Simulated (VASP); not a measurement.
# Sc in VASP: single point with PBE+D4

Aim: the single point of Sc with PBE+D4.

Program: VASP 6.6.1. These are calculated values, not measurements. Logs are shortened: lines on timing, memory, paths and dates and some standing lists are left out, and cuts for length are marked.

**1. The cell of the first run**

The cell holds a slab with vacuum, 3 atoms: a = 3.201 Å, b = 3.201 Å, c = 22.012 Å, α = 90.00°, β = 90.00°, γ = 120.00°.

**2. Single point, PBE+D4**

The input, INCAR:

```
SYSTEM = Sc
PREC = Accurate
ENCUT = 400
EDIFF = 1E-6
ISMEAR = 1
SIGMA = 0.1
LREAL = .False.
LASPH = .True.
NELM = 120
ALGO = Normal
ISIF = 2
LWAVE = .False.
LCHARG = .False.
LDIPOL = .True.
IDIPOL = 3
DIPOL = 0.5 0.5 0.439
GGA = PE
IVDW = 13
NBANDS = 24
GGA_COMPAT = .False.
NELMDL = -8
```

The input, KPOINTS:

```
Automatic mesh
0
Gamma
  12 12 1
  0 0 0
```

The input, POSCAR:

```
Sc
1.0
    3.2009321941      0.0000000000      0.0000000000
   -1.6004660971      2.7720885958      0.0000000000
    0.0000000000      0.0000000000     22.0120043031
Sc
3
Direct
    0.3333333333      0.6666666667      0.3180082969
    0.6666666667      0.3333333333      0.4357642656
    0.3333333333      0.6666666667      0.5622687650
```

Potentials or basis: VASP PAW PBE potentials, release 64 (Sc_sv).

Command:

```sh
$ cat potpaw_PBE.64/Sc_sv/POTCAR > POTCAR
$ mpirun -np 1 vasp_std > vasp.out
```

OUTCAR:

```text
SYSTEM = Sc
   PREC = Accurate
   ENCUT = 400
   EDIFF = 1E-6
   ISMEAR = 1
   LREAL = .False.
   LASPH = .True.
   NELM = 120
   ISIF = 2
   GGA = PE
   IVDW = 13
   NELMDL = -8

 ion  position               nearest neighbor table
   1  0.333  0.667  0.318-   2 3.18   2 3.18   2 3.18
   2  0.667  0.333  0.436-   1 3.18   1 3.18   1 3.18   3 3.34   3 3.34   3 3.34
   3  0.333  0.667  0.562-   2 3.34   2 3.34   2 3.34

  LATTYP: Found a hexagonal cell.
 ALAT       =     3.2009321941
 C/A-ratio  =     6.8767480747

  Lattice vectors:

 A1 = (   3.2009321941,   0.0000000000,   0.0000000000)
 A2 = (  -1.6004660971,   2.7720885958,   0.0000000000)
 A3 = (   0.0000000000,   0.0000000000,  22.0120043031)

Analysis of symmetry for initial positions (statically):
=====================================================================
 Subroutine PRICEL returns:
 Original cell was already a primitive cell.

 Routine SETGRP: Setting up the symmetry group for a
 hexagonal supercell.

 Subroutine GETGRP returns: Found  6 space group operations
 (whereof  6 operations were pure point group operations)
 out of a pool of 24 trial point group operations.

The static configuration has the point symmetry C_3v.

Analysis of symmetry for dynamics (positions and initial velocities):
=====================================================================
 Subroutine PRICEL returns:
 Original cell was already a primitive cell.

 Routine SETGRP: Setting up the symmetry group for a
 hexagonal supercell.

 Subroutine GETGRP returns: Found  6 space group operations
 (whereof  6 operations were pure point group operations)
 out of a pool of 24 trial point group operations.

The dynamic configuration has the point symmetry C_3v.

 Subroutine INISYM returns: Found  6 space group operations
 (whereof  6 operations are pure point group operations),
 and found     1 'primitive' translations

----------------------------------------------------------------------------------------

                                     Primitive cell

  volume of cell :     195.3184

  direct lattice vectors                    reciprocal lattice vectors
     3.200932194  0.000000000  0.000000000     0.312408992  0.180369416  0.000000000
    -1.600466097  2.772088596  0.000000000     0.000000000  0.360738831  0.000000000
     0.000000000  0.000000000 22.012004303     0.000000000  0.000000000  0.045429757

  length of vectors
     3.200932194  3.200932194 22.012004303     0.360738831  0.360738831  0.045429757

  position of ions in fractional coordinates (direct lattice)
     0.333333333  0.666666667  0.318008297
     0.666666667  0.333333333  0.435764266
     0.333333333  0.666666667  0.562268765

  ion indices of the primitive-cell ions
   primitive index   ion index
                 1           1
                 2           2
                 3           3

----------------------------------------------------------------------------------------

 KPOINTS: Automatic mesh

Automatic generation of k-mesh.
 Grid dimensions read from file:
 generate k-points for:   12   12    1

 Generating k-lattice:

  Cartesian coordinates                     Fractional coordinates (reciprocal lattice)
     0.026034083  0.015030785  0.000000000     0.083333333  0.000000000  0.000000000
     0.000000000  0.030061569  0.000000000     0.000000000  0.083333333  0.000000000
     0.000000000  0.000000000  0.045429757     0.000000000  0.000000000  1.000000000

  Length of vectors
     0.030061569  0.030061569  0.045429757

  Shift w.r.t. Gamma in fractional coordinates (k-lattice)
     0.000000000  0.000000000  0.000000000

 Subroutine IBZKPT returns following result:
 ===========================================

 Found     19 irreducible k-points:

 Following reciprocal coordinates:
            Coordinates               Weight
  0.000000  0.000000  0.000000      1.000000
  0.083333  0.000000  0.000000      6.000000
  0.166667  0.000000  0.000000      6.000000
  0.250000  0.000000  0.000000      6.000000
  0.333333  0.000000  0.000000      6.000000
  0.416667 -0.000000  0.000000      6.000000
[... 11 lines left out ...]
  0.333333  0.250000  0.000000     12.000000
  0.333333  0.333333  0.000000      2.000000
   k-points           NKPTS =     19   k-points in BZ     NKDIM =     19   number of bands    NBANDS=     24
   number of dos      NEDOS =    301   number of ions     NIONS =      3
   total plane-waves  NPLWV =  82944
   dimension x,y,z NGX =    24 NGY =   24 NGZ =  144
   dimension x,y,z NGXF=    48 NGYF=   48 NGZF=  288
   ions per type =               3
   NGX,Y,Z   is equivalent  to a cutoff of  12.46, 12.46, 10.88 a.u.
   NGXF,Y,Z  is equivalent  to a cutoff of  24.93, 24.93, 21.75 a.u.
 SYSTEM =  Sc
   PREC   = accura    normal or accurate (medium, high low for compatibility)
   ISTART =      0    job   : 0-new  1-cont  2-samecut
   ICHARG =      2    charge: 1-file 2-atom 10-const
   ISPIN  =      1    spin polarized calculation?
   LNONCOLLINEAR =      F non collinear calculations
   LSORBIT =      F    spin-orbit coupling
   LASPH  =      T    aspherical Exc in radial PAW
   ENCUT  =  400.0 eV  29.40 Ry    5.42 a.u.   5.22  5.22 35.90*2*pi/ulx,y,z
   NELM   =    120;   NELMIN=  2; NELMDL= -8     # of ELM steps
   EDIFF  = 0.1E-05   stopping-criterion for ELM
   LREAL  =      F    real-space projection
   EDIFFG = 0.1E-04   stopping-criterion for IOM
   NSW    =      0    number of steps for IOM
   IBRION =     -1    ionic relax: 0-MD 1-quasi-New 2-CG
   NFREE  =      0    steps in history (QN), initial steepest desc. (CG)
   ISIF   =      2    stress and relaxation
   ISYM   =      2    0-nonsym 1-usesym 2-fastsym
   POTIM  = 0.5000    time-step for ionic-motion
   TEBEG  =    0.0;   TEEND  =   0.0 temperature during run
   PSTRESS=    0.0 pullay stress
   NELECT =      33.0000    total number of electrons
   NUPDOWN=      -1.0000    fix difference up-down
   EMIN   =  10.00;   EMAX   =-10.00  energy-range for DOS
   EFERMI =   0.00;   METHOD = LEGACY
   ISMEAR =     1;   SIGMA  =   0.10  broadening in eV -4-tet -1-fermi 0-gaus
   EFERMI_NEDOS =   21; number of points for ismear=-14 and -15
   IALGO  =     38    algorithm
   IMIX   =      4    mixing-type and parameters
     AMIX     =   0.40;   BMIX     =  1.00
     AMIX_MAG =   1.60;   BMIX_MAG =  1.00
  volume/ion in A,a.u.               =      65.11       439.36
  Fermi-wavevector in a.u.,A,eV,Ry     =   0.905034  1.710267 11.144359  0.819087
  Thomas-Fermi vector in A             =   2.028553
   LORBIT       =      0    0 simple, 1 ext, 2 COOP (PROOUT), +10 PAW based schemes
   GGA     = PE    functional components
   LHFCALC =     F    Hartree Fock is set to
   AEXX    =    0.0000 exact exchange contribution
   IVDW    =    13    specifies the selected vdW correction
   LEPSILON=     F    determine dielectric tensor
   LRPA    =     F    only Hartree local field effects (RPA)
 non-spin polarized calculation
 Methfessel and Paxton  Order N= 1 SIGMA  =   0.10
  energy-cutoff  :      400.00
  volume of cell :      195.32
 maximum number of plane-waves:      3585
 NGX is ok and might be reduce to    24

 dipolmoment           0.000000      0.000000     -0.017758 electrons x Angstroem

 number of electron      32.9999989 magnetization

 dipolmoment           0.000000      0.000000      0.009192 electrons x Angstroem

 Free energy of the ion-electron system (eV)
  ---------------------------------------------------
  ext. energy  EPLUGINS =         0.00000000
  ---------------------------------------------------
  free energy    TOTEN  =       -17.20573417 eV

  energy without entropy =      -17.20523304  energy(sigma->0) =      -17.20556712

 E-fermi :  -0.7175     XC(G=0):  -4.5382

 val. band max:       -0.7386664086   @ k =   0.2500   0.1667   0.0000
 cond. band min:      -0.7070215320   @ k =   0.3333   0.2500   0.0000
 fundamental gap:      0.0316448766
 Fermi energy:        -0.7175059313

 k-point     1 :       0.0000    0.0000    0.0000
  band No.  band energies     occupation
      1     -50.4712      2.00000
      2     -50.3298      2.00000
      3     -49.9472      2.00000
      4     -29.1666      2.00000
      5     -29.0506      2.00000
      6     -28.8867      2.00000
[... 16 lines left out ...]
     23       0.8272     -0.00000
     24       1.1764     -0.00000

 k-point     2 :       0.0833    0.0000    0.0000
  band No.  band energies     occupation
      1     -50.4679      2.00000
      2     -50.3264      2.00000
      3     -49.9439      2.00000
      4     -29.1622      2.00000
      5     -29.0463      2.00000
      6     -28.9116      2.00000
[... 16 lines left out ...]
     23       0.9432     -0.00000
     24       1.0820     -0.00000

 k-point     3 :       0.1667    0.0000    0.0000
  band No.  band energies     occupation
      1     -50.4588      2.00000
      2     -50.3170      2.00000
      3     -49.9350      2.00000
      4     -29.1504      2.00000
      5     -29.0346      2.00000
      6     -28.9786      2.00000
[... 16 lines left out ...]
     23       1.1758     -0.00000
     24       1.2751     -0.00000

 k-point     4 :       0.2500    0.0000    0.0000
  band No.  band energies     occupation
      1     -50.4463      2.00000
      2     -50.3043      2.00000
      3     -49.9228      2.00000
      4     -29.1347      2.00000
      5     -29.0707      2.00000
      6     -29.0173      2.00000
[... 16 lines left out ...]
     23       1.3801      0.00000
     24       1.6316      0.00000

 k-point     5 :       0.3333    0.0000    0.0000
  band No.  band energies     occupation
      1     -50.4339      2.00000
      2     -50.2915      2.00000
      3     -49.9106      2.00000
      4     -29.1598      2.00000
      5     -29.1195      2.00000
      6     -29.0372      2.00000
[... 16 lines left out ...]
     23       1.5935      0.00000
     24       1.7346      0.00000

 k-point     6 :       0.4167   -0.0000    0.0000
  band No.  band energies     occupation
      1     -50.4248      2.00000
      2     -50.2821      2.00000
      3     -49.9016      2.00000
      4     -29.2241      2.00000
      5     -29.1118      2.00000
      6     -29.0992      2.00000
[... 16 lines left out ...]
     23       1.6932      0.00000
     24       1.9435      0.00000
[... 244 lines left out ...]
 k-point    16 :       0.4167    0.1667    0.0000
  band No.  band energies     occupation
      1     -50.4184      2.00000
      2     -50.2756      2.00000
      3     -49.8954      2.00000
      4     -29.2171      2.00000
      5     -29.1029      2.00000
      6     -29.0933      2.00000
[... 16 lines left out ...]
     23       1.3270      0.00000
     24       2.1497      0.00000

 k-point    17 :       0.2500    0.2500    0.0000
  band No.  band energies     occupation
      1     -50.4213      2.00000
      2     -50.2786      2.00000
      3     -49.8982      2.00000
      4     -29.1796      2.00000
      5     -29.1045      2.00000
      6     -29.0572      2.00000
[... 16 lines left out ...]
     23       1.2467     -0.00000
     24       1.8047      0.00000

 k-point    18 :       0.3333    0.2500    0.0000
  band No.  band energies     occupation
      1     -50.4167      2.00000
      2     -50.2739      2.00000
      3     -49.8937      2.00000
      4     -29.1826      2.00000
      5     -29.0991      2.00000
      6     -29.0794      2.00000
[... 16 lines left out ...]
     23       1.3029      0.00000
     24       2.0531      0.00000

 k-point    19 :       0.3333    0.3333    0.0000
  band No.  band energies     occupation
      1     -50.4150      2.00000
      2     -50.2721      2.00000
      3     -49.8920      2.00000
      4     -29.1401      2.00000
      5     -29.1367      2.00000
      6     -29.0969      2.00000
[... 16 lines left out ...]
     23       1.3526      0.00000
     24       2.0733      0.00000

------------------------ aborting loop because EDIFF is reached ----------------------------------------

 vacuum level on the upper side and lower side of the slab       (xc-potential included)        -0.073        -0.240

  DFT-D4 for vdW energy calculation

  Edisp (eV):   -0.60052

  FORCE on cell =-STRESS in cart. coord.  units (eV):
  Direction    XX          YY          ZZ          XY          YZ          ZX
  --------------------------------------------------------------------------------------
  -------------------------------------------------------------------------------------
  Total       0.05066     0.05066    -1.02026    -0.00000     0.00000     0.00000
  in kB       0.41552     0.41552    -8.36906    -0.00000     0.00000     0.00000
  external pressure =       -2.51 kB  Pullay stress =        0.00 kB

 VOLUME and BASIS-vectors are now :
 -----------------------------------------------------------------------------
  energy-cutoff  :      400.00
  volume of cell :      195.32
      direct lattice vectors                 reciprocal lattice vectors
     3.200932194  0.000000000  0.000000000     0.312408992  0.180369416  0.000000000
    -1.600466097  2.772088596  0.000000000     0.000000000  0.360738831  0.000000000
     0.000000000  0.000000000 22.012004303     0.000000000  0.000000000  0.045429757

 POSITION                                       TOTAL-FORCE (eV/Angst)
 -----------------------------------------------------------------------------------
     -0.00000      1.84806      7.00000        -0.000000      0.000000      0.035647
      1.60047      0.92403      9.59204         0.000000     -0.000000      0.275059
     -0.00000      1.84806     12.37666         0.000000     -0.000000     -0.310706
 -----------------------------------------------------------------------------------
    total drift:                                0.000000     -0.000000      0.000378

  FREE ENERGIE OF THE ION-ELECTRON SYSTEM (eV)
  ---------------------------------------------------
  free  energy   TOTEN  =       -17.8062522002 eV

  energy  without entropy=      -17.8057510664  energy(sigma->0) =      -17.80608516

 vacuum level on the upper side and lower side of the slab         2.900         2.740
```

It took 1.9 min on 1 thread of Intel Xeon 8481C, shared host; peak memory 0.27 GiB.

What came out:

```yaml
Free_energy: -17.8063 eV
Largest_force: 0.311 eV/Å
Band_gap_on_the_k_mesh: zero (an odd number of electrons rules out a gap without spin polarisation)
Dispersion_energy_per_atom: -0.200 eV
```

Forces on the atoms (eV/Å):
```
Sc   0.000  0.000  0.036
Sc   0.000  0.000  0.275
Sc   0.000  0.000 -0.311
```

The gap in the log of VASP goes by the Fermi energy; the results here count the filled bands.